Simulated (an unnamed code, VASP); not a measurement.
## One calculation of MnInCu, two programs

```
Mn In Cu
1.0
     3.51451    0.00000    0.00000
     0.00000    3.51451    0.00000
     0.00000    0.00000    4.31638
Mn In Cu
1 1 1
Direct
  0.50000 0.50000 0.50000
  0.00000 0.00000 0.00000
  0.50000 0.50000 0.00000
```

Alike in both runs: task single point; functional PBE; k mesh 6 × 6 × 4; occupations gaussian, width 0.1 eV; collinear spin.

```csv
,VASP,unnamed code
version,VASP 6.6.1,unnamed code
potentials or method,"VASP PAW PBE potentials, release 64 (Mn_pv, In_d, Cu)","scalar-relativistic, plane waves, PAW"
plane-wave cutoff (eV),520,420
valence electrons in the cell,37,47
```

```tsv
	VASP	unnamed code	unnamed code less VASP
gap on the k mesh at the Fermi level (eV)	none	none	-
pressure (GPa)	19.4	19.3	-0.09
traceless stress, the component that is largest in VASP (GPa)	15.69	15.59	-0.093
net moment per atom (μB)	1.34	1.35	+0.003
size of the moment on the site where the two differ most (μB)	3.81	3.47	-0.342
```

Site moments also hang on the region over which each program counts them. A gap of «none» marks a metal or a gap that the smearing closes. With one functional, cell and mesh, what is left measures potentials, basis and numerics. VASP's potentials hold 37 valence electrons a cell and the unnamed code's 47, so a difference there can come from the potentials and not from the codes.

The k mesh is coarse, so the values compare programs but aren't converged.

Cost of the runs:

|  | VASP | unnamed code |
| --- | --- | --- |
| wall time | not given | 9.1 s |
| run on | 1 core | 1 thread |
| processor | Intel Xeon 8259CL | Arm Neoverse V1 |
| launch command | `mpirun -np 1 vasp_std > vasp.out` | `dft run input.yaml --threads 1 --pin off --max-ram 2560MiB --backend cpu --events-out ev --progress --plain --runs-dir out` |

Each run was timed once on a host shared with other jobs, which can slow it. A time includes anything else that the run computed. The unnamed code was a development build.
